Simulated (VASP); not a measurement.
# ZnO (Pm-3m) in VASP: elastic constants with LDA

Aim: the elastic constants of ZnO with LDA.

Program: VASP 6.6.1. These are calculated values, not measurements. Logs are shortened: lines on timing, memory, paths and dates and some standing lists are left out, and cuts for length are marked.

## 1. The cell of the first run

It takes space group Pm-3m (No. 221, cubic). The conventional cell has a = 2.688 Å, b = 2.688 Å, c = 2.688 Å, α = 90.00°, β = 90.00°, γ = 90.00°. Within 3.1 Å of Zn (site symmetry m-3m) lie 8 O at 2.33 Å and 6 Zn at 2.69 Å. Within 3.1 Å of O (site symmetry m-3m) lie 8 Zn at 2.33 Å and 6 O at 2.69 Å.

## 2. Elastic constants, LDA

INCAR

```
  PREC = Accurate
  ENCUT = 600
  EDIFF = 1E-8
  ISMEAR = -1
  SIGMA = 0.05
  LREAL = False
  LASPH = True
  NELM = 120
  ALGO = Normal
  ISIF = 3
  LWAVE = False
  LCHARG = False
  NBANDS = 16
  IBRION = 6
  NFREE = 2
  POTIM = 0.015
  NSW = 1
  GGA_COMPAT = False
```

KPOINTS

```
regular mesh
0
Gamma
  7 7 7
```

POSCAR

```
ZnO
1.0
    2.6882100000      0.0000000000      0.0000000000
    0.0000000000      2.6882100000      0.0000000000
    0.0000000000      0.0000000000      2.6882100000
Zn O
1 1
Direct
    0.0000000000      0.0000000000      0.0000000000
    0.5000000000      0.5000000000      0.5000000000
```

Potentials or basis: VASP PAW LDA potentials, release 64 (Zn, O).

Run with:

```console
$ cat potpaw_LDA.64/Zn/POTCAR potpaw_LDA.64/O/POTCAR > POTCAR
$ mpirun -np 1 vasp_std > vasp.out
```

OUTCAR:

```text
PREC = Accurate
   ENCUT = 600
   EDIFF = 1E-8
   ISMEAR = -1
   LREAL = False
   LASPH = True
   NELM = 120
   ISIF = 3
   IBRION = 6
   NFREE = 2
   POTIM = 0.015
   NSW = 1

 ion  position               nearest neighbor table
   1  0.000  0.000  0.000-   2 2.33   2 2.33   2 2.33   2 2.33   2 2.33   2 2.33   2 2.33   2 2.33

   2  0.500  0.500  0.500-   1 2.33   1 2.33   1 2.33   1 2.33   1 2.33   1 2.33   1 2.33   1 2.33

  LATTYP: Found a simple cubic cell.
 ALAT       =     2.6882100000

  Lattice vectors:

 A1 = (   2.6882100000,   0.0000000000,   0.0000000000)
 A2 = (   0.0000000000,   2.6882100000,   0.0000000000)
 A3 = (   0.0000000000,   0.0000000000,   2.6882100000)

Analysis of symmetry for initial positions (statically):
=====================================================================
 Subroutine PRICEL returns:
 Original cell was already a primitive cell.

 Routine SETGRP: Setting up the symmetry group for a
 simple cubic supercell.

 Subroutine GETGRP returns: Found 48 space group operations
 (whereof 48 operations were pure point group operations)
 out of a pool of 48 trial point group operations.

The static configuration has the point symmetry O_h .

Analysis of symmetry for dynamics (positions and initial velocities):
=====================================================================
 Subroutine PRICEL returns:
 Original cell was already a primitive cell.

 Routine SETGRP: Setting up the symmetry group for a
 simple cubic supercell.

 Subroutine GETGRP returns: Found 48 space group operations
 (whereof 48 operations were pure point group operations)
 out of a pool of 48 trial point group operations.

The dynamic configuration has the point symmetry O_h .

 Subroutine INISYM returns: Found 48 space group operations
 (whereof 48 operations are pure point group operations),
 and found     1 'primitive' translations

----------------------------------------------------------------------------------------

                                     Primitive cell

  volume of cell :      19.4263

  direct lattice vectors                    reciprocal lattice vectors
     2.688210000  0.000000000  0.000000000     0.371994747  0.000000000  0.000000000
     0.000000000  2.688210000  0.000000000     0.000000000  0.371994747  0.000000000
     0.000000000  0.000000000  2.688210000     0.000000000  0.000000000  0.371994747

  length of vectors
     2.688210000  2.688210000  2.688210000     0.371994747  0.371994747  0.371994747

  position of ions in fractional coordinates (direct lattice)
     0.000000000  0.000000000  0.000000000
     0.500000000  0.500000000  0.500000000

  ion indices of the primitive-cell ions
   primitive index   ion index
                 1           1
                 2           2

----------------------------------------------------------------------------------------

 KPOINTS: regular mesh

Automatic generation of k-mesh.
 Grid dimensions read from file:
 generate k-points for:    7    7    7

 Generating k-lattice:

  Cartesian coordinates                     Fractional coordinates (reciprocal lattice)
     0.053142107  0.000000000  0.000000000     0.142857143  0.000000000  0.000000000
     0.000000000  0.053142107  0.000000000     0.000000000  0.142857143  0.000000000
     0.000000000  0.000000000  0.053142107     0.000000000  0.000000000  0.142857143

  Length of vectors
     0.053142107  0.053142107  0.053142107

  Shift w.r.t. Gamma in fractional coordinates (k-lattice)
     0.000000000  0.000000000  0.000000000

 Subroutine IBZKPT returns following result:
 ===========================================

 Found     20 irreducible k-points:

 Following reciprocal coordinates:
            Coordinates               Weight
  0.000000  0.000000  0.000000      1.000000
  0.142857  0.000000  0.000000      6.000000
[... 43 lines left out ...]
   ISYM   =      2    0-nonsym 1-usesym 2-fastsym
   POTIM  = 0.0150    time-step for ionic-motion
   TEBEG  =    0.0;   TEEND  =   0.0 temperature during run
   PSTRESS=    0.0 pullay stress
   NELECT =      18.0000    total number of electrons
   NUPDOWN=      -1.0000    fix difference up-down
   EMIN   =  10.00;   EMAX   =-10.00  energy-range for DOS
   EFERMI =   0.00;   METHOD = LEGACY
   ISMEAR =    -1;   SIGMA  =   0.05  broadening in eV -4-tet -1-fermi 0-gaus
   EFERMI_NEDOS =   21; number of points for ismear=-14 and -15
   IALGO  =     38    algorithm
   IMIX   =      4    mixing-type and parameters
     AMIX     =   0.40;   BMIX     =  1.00
     AMIX_MAG =   1.60;   BMIX_MAG =  1.00
  volume/ion in A,a.u.               =       9.71        65.55
  Fermi-wavevector in a.u.,A,eV,Ry     =   1.596011  3.016023 34.657444  2.547250
  Thomas-Fermi vector in A             =   2.693840
   LORBIT       =      0    0 simple, 1 ext, 2 COOP (PROOUT), +10 PAW based schemes
   GGA     = CA    functional components
   LHFCALC =     F    Hartree Fock is set to
   AEXX    =    0.0000 exact exchange contribution
   IVDW    =     0    specifies the selected vdW correction
   LEPSILON=     F    determine dielectric tensor
   LRPA    =     F    only Hartree local field effects (RPA)
 finite differences with symmetry
 non-spin polarized calculation
  energy-cutoff  :      600.00
  volume of cell :       19.43
 maximum number of plane-waves:       663
 NGX is ok and might be reduce to    24
   NGX = 11   NGY = 11   NGZ = 11

--------------------------------------- Ionic step        1  -------------------------------------------

 number of electron      18.0000000 magnetization

 Free energy of the ion-electron system (eV)
  ---------------------------------------------------
  ext. energy  EPLUGINS =         0.00000000
  ---------------------------------------------------
  free energy    TOTEN  =        -9.12694107 eV

  energy without entropy =       -9.12541994  energy(sigma->0) =       -9.12618051

------------------------ aborting loop because EDIFF is reached ----------------------------------------

  FORCE on cell =-STRESS in cart. coord.  units (eV):
  Direction    XX          YY          ZZ          XY          YZ          ZX
  --------------------------------------------------------------------------------------
  -------------------------------------------------------------------------------------
  Total       -1.6605566     -1.6605566     -1.6605566      0.0000000      0.0000000     -0.0000000
  in kB     -136.9539893   -136.9539893   -136.9539893      0.0000000      0.0000000     -0.0000000
  external PRESSURE =    -136.9539893 kB  Pullay stress =       0.0000000 kB
[... 89 lines left out ...]
  FREE ENERGIE OF THE ION-ELECTRON SYSTEM (eV)
  ---------------------------------------------------
  free  energy   TOTEN  =        -9.1465240432 eV

  energy  without entropy=       -9.1451735572  energy(sigma->0) =       -9.14584880

[... ionic steps 4 to 14 ...]

--------------------------------------- Ionic step       15  -------------------------------------------

 number of electron      17.9999999 magnetization

------------------------ aborting loop because EDIFF is reached ----------------------------------------
[... 67 lines left out ...]
--------------------------------------- Ionic step       17  -------------------------------------------

 number of electron      18.0000000 magnetization

 Free energy of the ion-electron system (eV)
  ---------------------------------------------------
  ext. energy  EPLUGINS =         0.00000000
  ---------------------------------------------------
  free energy    TOTEN  =        -9.12710716 eV

  energy without entropy =       -9.12558565  energy(sigma->0) =       -9.12634640

 E-fermi :   2.9950     XC(G=0): -12.9788

 val. band max:        2.8066381870   @ k =   0.0000   0.4286   0.0000
 cond. band min:       3.8148235167   @ k =   0.0000   0.1429   0.0000
 fundamental gap:      1.0081853296
 Fermi energy:         2.9949599838

 k-point     1 :       0.0000    0.0000    0.0000
  band No.  band energies     occupation
      1     -15.3509      2.00000
      2      -3.6829      2.00000
      3      -3.6824      2.00000
      4      -2.5788      2.00000
      5      -2.5788      2.00000
      6      -2.5785      2.00000
[... 433 lines left out ...]
      3      -3.5855      2.00000
      4      -2.8607      2.00000
      5      -2.7414      2.00000
      6      -2.6308      2.00000
[... 8 lines left out ...]
     15      23.4193      0.00000
     16      28.0236      0.00000

 [... further k-points ...]

------------------------ aborting loop because EDIFF is reached ----------------------------------------

  FORCE on cell =-STRESS in cart. coord.  units (eV):
  Direction    XX          YY          ZZ          XY          YZ          ZX
  --------------------------------------------------------------------------------------
  -------------------------------------------------------------------------------------
  Total       -1.6595340     -1.6608135     -1.6608135      0.0000000      0.0000000      0.0000000
  in kB     -136.8696541   -136.9751740   -136.9751740      0.0000000      0.0000000      0.0000000
  external PRESSURE =    -136.9400007 kB  Pullay stress =       0.0000000 kB
[... 17 lines left out ...]
  FREE ENERGIE OF THE ION-ELECTRON SYSTEM (eV)
  ---------------------------------------------------
  free  energy   TOTEN  =        -9.1271071621 eV

  energy  without entropy=       -9.1255856475  energy(sigma->0) =       -9.12634640

 INTERNAL STRAIN TENSORS FROM STRAINED CELLS
 ============================================

 INTERNAL STRAIN TENSOR FOR ION    1 for displacements in x,y,z  (eV/Angst):
          X           Y           Z          XY          YZ          ZX
  --------------------------------------------------------------------------------
  x     0.00000     0.00000     0.00000     0.00000     0.00000     0.00000
  y     0.00000     0.00000     0.00000     0.00000     0.00000     0.00000
  z     0.00000     0.00000     0.00000     0.00000     0.00000     0.00000

 INTERNAL STRAIN TENSORS FROM DISPLACED ATOMS
 ============================================

 INTERNAL STRAIN TENSOR FOR ION    1 for displacements in x,y,z  (eV/Angst):
          X           Y           Z          XY          YZ          ZX
  --------------------------------------------------------------------------------
  x     0.00000     0.00000     0.00000     0.00000     0.00000     0.00000
  y     0.00000     0.00000     0.00000     0.00000     0.00000     0.00000
  z     0.00000     0.00000     0.00000     0.00000     0.00000     0.00000

 INTERNAL STRAIN TENSOR FOR ION    2 for displacements in x,y,z  (eV/Angst):
          X           Y           Z          XY          YZ          ZX
  --------------------------------------------------------------------------------
  x     0.00000     0.00000     0.00000     0.00000     0.00000     0.00000
  y     0.00000     0.00000     0.00000     0.00000     0.00000     0.00000
  z     0.00000     0.00000     0.00000     0.00000     0.00000     0.00000

 Eigenvectors and eigenvalues of the dynamical matrix
 ----------------------------------------------------

   1 f  =    0.001251 THz     0.007862 2PiTHz    0.041737 cm-1     0.005175 meV
             X         Y         Z           dx          dy          dz
      0.000000  0.000000  0.000000    -0.016185    0.768824   -0.460708
      1.344105  1.344105  1.344105    -0.008001    0.380078   -0.227757
[... 21 lines left out ...]
   6 f/i=    5.290294 THz    33.239895 2PiTHz  176.465198 cm-1    21.878886 meV
             X         Y         Z           dx          dy          dz
      0.000000  0.000000  0.000000    -0.000000   -0.000000   -0.443166
      1.344105  1.344105  1.344105     0.000000   -0.000000    0.896439

--------------------------------------------------------------------------------------------------------

 ELASTIC MODULI CONTR FROM IONIC RELAXATION (kBar)
 Direction    XX          YY          ZZ          XY          YZ          ZX
 --------------------------------------------------------------------------------
 XX           0.0000      0.0000      0.0000      0.0000      0.0000      0.0000
 YY           0.0000      0.0000      0.0000      0.0000      0.0000      0.0000
 ZZ           0.0000      0.0000      0.0000      0.0000      0.0000      0.0000
 XY           0.0000      0.0000      0.0000      0.0000      0.0000      0.0000
 YZ           0.0000      0.0000      0.0000      0.0000      0.0000      0.0000
 ZX           0.0000      0.0000      0.0000      0.0000      0.0000      0.0000
 --------------------------------------------------------------------------------

 TOTAL ELASTIC MODULI (kBar)
 Direction    XX          YY          ZZ          XY          YZ          ZX
 --------------------------------------------------------------------------------
 XX        3977.3374    282.4286    282.4286     -0.0000     -0.0000      0.0000
 YY         282.4286   3977.3374    282.4286      0.0000      0.0000     -0.0000
 ZZ         282.4286    282.4286   3977.3374     -0.0000      0.0000      0.0000
 XY          -0.0000      0.0000     -0.0000   -720.0159      0.0000      0.0000
 YZ          -0.0000      0.0000      0.0000      0.0000   -720.0159      0.0000
 ZX           0.0000     -0.0000      0.0000      0.0000      0.0000   -720.0159
 --------------------------------------------------------------------------------
```

It took 8.5 min on 1 thread of AMD EPYC, shared host; peak memory 0.15 GiB.

Results:

* Elastic constants C11, C12, C44: 384, 15, -72 GPa
* Voigt bulk modulus: 138 GPa
* Highest phonon frequency at Γ, LO-TO splitting left out: 0 cm⁻¹
* Most unstable mode: 176i cm⁻¹

Phonon frequencies in cm⁻¹ (negative: imaginary):
```csv
q point,frequencies
"(0.000, 0.000, 0.000)",-176 -176 -176 0 0 0
```

Elastic tensor in Voigt notation (GPa, in the Cartesian axes of the cell as first typed):
```
384  15  15   0   0   0
 15 384  15   0   0   0
 15  15 384   0   0   0
  0   0   0 -72   0   0
  0   0   0   0 -72   0
  0   0   0   0   0 -72
```

Clamped-ion elastic tensor (GPa):
```
384  15  15   0   0   0
 15 384  15   0   0   0
 15  15 384   0   0   0
  0   0   0 -72   0   0
  0   0   0   0 -72   0
  0   0   0   0   0 -72
```

On the elastic constants: the cell is under a tension of 13.7 GPa (a pressure of −13.7 GPa), the mean of the first three numbers on the first "in kB" line of OUTCAR. VASP's IBRION = 6 tables leave the pressure out of the nine constants of the upper-left block (C11, C12, …, C33). This is a convention, and it matters only for a stressed cell: the moduli and the test of stability need the slopes of stress against strain, which include it. So 13.7 GPa was taken from those nine, and the others, such as C44, are unchanged. That makes C11 384 GPa in place of 398, and the Voigt bulk modulus 138 GPa in place of 151. The table in the OUTCAR excerpt is as VASP printed it.

Caveat: the cell is under stress, which shifts elastic constants; some modes are imaginary; the elastic tensor has a negative eigenvalue, so either the cell is unstable as it stands or the mesh is too thin.
